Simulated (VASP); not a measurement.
Set up this calculation in VASP 6.6.1, as the native input.

- Task: single point
- Functional: PBEsol
- Potentials or basis: VASP PAW PBE potentials, release 64 (As, Al)
- Cutoff: 500 eV
- k mesh: 8 × 8 × 8
- Occupations: fermi-dirac, width 0.05 eV
- Spin: no spin polarisation
- Dipole correction: no
- Further INCAR settings: ALGO = Normal; EDIFF = 1e-06; NBANDS = 11

The structure of AlAs lies in POSCAR:

```
AlAs
1.0
    0.0000000000      2.8371060308      2.8371060308
    2.8371060308      0.0000000000      2.8371060308
    2.8371060308      2.8371060308      0.0000000000
As Al
1 1
Direct
    0.7500000000      0.7500000000      0.7500000000
    0.0000000000      0.0000000000      0.0000000000
```

These files were run (other wordings do the same):

INCAR

```
ALGO     = Normal         # electronic algorithm
EDIFF    = 1E-6           # SCF threshold, eV
ENCUT    = 500            # plane-wave cutoff, eV
GGA      = PS             # functional
GGA_COMPAT= F            
ISIF     = 2              # what is computed and relaxed
ISMEAR   = -1             # smearing method
LASPH    = T              # aspherical terms in the spheres
LCHARG   = F              # write CHGCAR
LREAL    = F              # projectors in reciprocal space
LWAVE    = F              # write WAVECAR
NBANDS   = 11             # bands
NELM     = 120            # most SCF steps
PREC     = Accurate       # precision mode
SIGMA    = 0.05           # smearing width, eV
```

KPOINTS

```
k-points
0
Gamma
  8 8 8
```

Potentials or basis: VASP PAW PBE potentials, release 64 (As, Al).

The run is started by

```console
$ cat potpaw_PBE.64/As/POTCAR potpaw_PBE.64/Al/POTCAR > POTCAR
$ mpirun -np 1 vasp_std > vasp.out
```

Results of the run:

* Pressure: 0.3 GPa
* Band gap on the k mesh: 1.33 eV (least direct gap 1.92 eV)

Caveat: the PAW data sets were made with another functional, which shifts forces and pressure a little.

Run time: 35 s on 1 thread of Intel Xeon 8259CL, on a shared host, peak memory 0.17 GiB.
